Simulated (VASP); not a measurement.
Input of a VASP 6.6.1 run:

Contents of INCAR:

```
SYSTEM = SiSeS
PREC = Accurate
ENCUT = 520
EDIFF = 1E-6
ISMEAR = -1
SIGMA = 0.02
LREAL = .FALSE.
LASPH = .TRUE.
NELM = 80
ALGO = Normal
ISIF = 2
LWAVE = .FALSE.
LCHARG = .FALSE.
LDIPOL = .TRUE.
IDIPOL = 3
DIPOL = 0.5 0.5 0.309
NBANDS = 15
```

KPOINTS

```
Automatic mesh
0
G
  12 12 1
  0 0 0
```

The input POSCAR:

```
SiSeS
1.0
    3.3430622473      0.0000000000      0.0000000000
   -1.6715311237      2.8951768326      0.0000000000
    0.0000000000      0.0000000000     29.1716634352
Si S Se
1 1 1
Direct
    0.0000000000      0.0000000000      0.3102371982
    0.3333333333      0.6666666667      0.3545584707
    0.6666666667      0.3333333333      0.2607600526
```

Potentials or basis: VASP PAW LDA potentials, release 64 (Si, S, Se).

The run is started by

```console
$ cat potpaw_LDA.64/Si/POTCAR potpaw_LDA.64/S/POTCAR potpaw_LDA.64/Se/POTCAR > POTCAR
$ mpirun -np 1 vasp_std > vasp.out
```

**Question.** Predict the band gap on the k mesh.

**Answer.** 0.54 eV (least direct gap 1.36 eV).

**Question.** Estimate the largest force.

**Answer.** 0.048 eV/Å.

Forces on the atoms (eV/Å):
```
Si   0.000  0.000  0.048
S    0.000  0.000 -0.006
Se   0.000  0.000 -0.042
```

Cost: the LDA single point behind this (3 atoms in its input) took 64 s on one MPI rank of Intel Xeon 6975P-C (Granite Rapids). The host was shared with other jobs, which can slow a run.
